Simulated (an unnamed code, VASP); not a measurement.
## One calculation of As, two programs

File POSCAR:

```
As
1.0
    1.8807968987      1.0858785957      3.5140619945
   -1.8807968987      1.0858785957      3.5140619945
    0.0000000000     -2.1717571915      3.5140619945
As
2
Direct
    0.2260000000      0.2260000000      0.2260000000
    0.7740000000      0.7740000000      0.7740000000
```

INCAR.step1

```
PREC = Accurate
ENCUT = 520
EDIFF = 1E-5
ISMEAR = -1
SIGMA = 0.05
LREAL = False
LASPH = True
NELM = 60
ALGO = Normal
ISIF = 2
LWAVE = True
LCHARG = False
GGA = PE
NBANDS = 12
```

The input INCAR.step2:

```
PREC = Accurate
ENCUT = 520
EDIFF = 1E-6
ISMEAR = -1
SIGMA = 0.05
LREAL = False
LASPH = True
NELM = 60
ALGO = Normal
ISIF = 2
LWAVE = False
LCHARG = False
METAGGA = R2SCAN
LHFCALC = True
AEXX = 0.15
LMIXTAU = True
PRECFOCK = Normal
ISTART = 1
NBANDS = 12
```

KPOINTS

```
Automatic mesh
0
Gamma
  5 5 5
```

File input.yaml:

```yaml
crystal:
  lattice:
    - [1.8807968987, 1.0858785957, 3.5140619945]
    - [-1.8807968987, 1.0858785957, 3.5140619945]
    - [0.0, -2.1717571915, 3.5140619945]
  atoms:
    - { symbol: As, position: [0.226, 0.226, 0.226] }
    - { symbol: As, position: [0.774, 0.774, 0.774] }
hamiltonian:
  xc: { exchange: r2scan, correlation: r2scan, exx: { coeff: 0.15 } }
  pseudopotentials: { kind: paw }
kpoints:
  mp_grid: { grid: [5, 5, 5] }
scf:
  occupations: { method: fermi_dirac, width: 0.05 }
output:
  forces: true
  stress: true
  eigenvalues: true
```

Alike in both runs: task single point; functional r2SCAN-based global hybrid with a share of 0.15 of exact exchange; k mesh 5 × 5 × 5; occupations fermi-dirac, width 0.05 eV; no spin polarisation.

|  | VASP | unnamed code |
| --- | --- | --- |
| version | VASP 6.6.1 | unnamed code |
| potentials or method | VASP PAW PBE potentials, release 64 (As) | unnamed-code PAW |
| plane-wave cutoff (eV) | 520 | 500 |
| valence electrons in the cell | 10 | 30 |

```csv
,VASP,unnamed code,unnamed code less VASP
gap on the k mesh at the Fermi level (eV),0.53,0.49,-0.046
least direct gap on the mesh (eV),0.91,0.87,-0.041
pressure (GPa),0.2,0.5,+0.31
"traceless stress, the component that is largest in VASP (GPa)",-0.37,-0.34,+0.033
rms of the force components (eV/Å),0.070,0.077,+0.0068
```

VASP's potentials were made for PBE, not for r2SCAN-based global hybrid. Atom by atom the forces differ by 0.007 eV/Å (rms over components). VASP's potentials hold 10 valence electrons a cell and the unnamed code's 30, so a difference there can come from the potentials and not from the codes.

Noted on the unnamed code's run: odd divisions of the mesh miss points on the zone boundary, where band edges often lie, so the gap on the mesh can be too wide.

Run times:

|  | VASP | unnamed code |
| --- | --- | --- |
| wall time | not given | 18 s |
| run on | 1 core | 2 threads |
| processor | Intel Xeon 6975P-C (Granite Rapids) | Arm Neoverse V2 |
| launch command | `mpirun -np 1 vasp_std > vasp.out` | `dft run input.yaml --threads 2 --pin off --max-ram 5632MiB --backend cpu --events-out ev --progress --plain --runs-dir out` |

Each time is that of a single run on a host shared with other jobs, which can slow it. A run may also have computed things that aren't shown. The unnamed code was a development build. These times show the scale of the cost.
